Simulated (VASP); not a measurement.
Wanted: the native input for a VASP 6.6.1 run.

* Task: single point
* Functional: PBE
* Potentials or basis: VASP PAW PBE potentials, release 64 (Cd, Te, O)
* Cutoff: 600 eV
* k mesh: 5 × 4 × 2
* Occupations: gaussian, width 0.15 eV
* Spin: no spin polarisation
* Dipole correction: no
* Further INCAR settings: ALGO = Normal; EDIFF = 1e-06; NBANDS = 26

The structure of Cd2TeO lies in POSCAR:

```
Cd2TeO
1.0
    3.5034372862      0.0000000000      0.0000000000
    0.0000000000      3.3271127996      0.0000000000
    0.0000000000      0.0000000000      7.3508095280
Cd Te O
2 1 1
Direct
    0.0000000000      0.0000000000      0.1214379209
    0.5000000000      0.5000000000      0.8739780873
    0.5000000000      0.0000000000      0.4910639028
    0.0000000000      0.5000000000      0.5135200589
```

The cell was generated, and may not be a known phase.

One way to write it, as run:

INCAR

```
ALGO = Normal
EDIFF = 1E-6
ENCUT = 600
GGA = PE
GGA_COMPAT = F
ISIF = 2
ISMEAR = 0
LASPH = T
LCHARG = F
LREAL = F
LWAVE = F
NBANDS = 26
NELM = 120
PREC = Accurate
SIGMA = 0.15
```

KPOINTS

```
k-points
0
Gamma
  5 4 2
```

Potentials or basis: VASP PAW PBE potentials, release 64 (Cd, Te, O).

Command:

```sh
$ cat potpaw_PBE.64/Cd/POTCAR potpaw_PBE.64/Te/POTCAR potpaw_PBE.64/O/POTCAR > POTCAR
$ mpirun -np 1 vasp_std > vasp.out
```

It gave:

```yaml
Pressure: -0.1 GPa
Largest_force: 0.050 eV/Å
Band_gap_on_the_k_mesh: zero (bands 18 and 19 overlap by 3.83 eV)
```

Caveat: the k points lie up to 0.47 Å⁻¹ apart, too coarse for converged energies and pressures of a metal; spin-orbit coupling is left out, which moves the levels of the heavy elements.

Run time: 35 s on 1 thread of Intel(R) Xeon(R) Processor (Emerald Rapids), with other jobs on the host, peak memory 0.23 GiB.
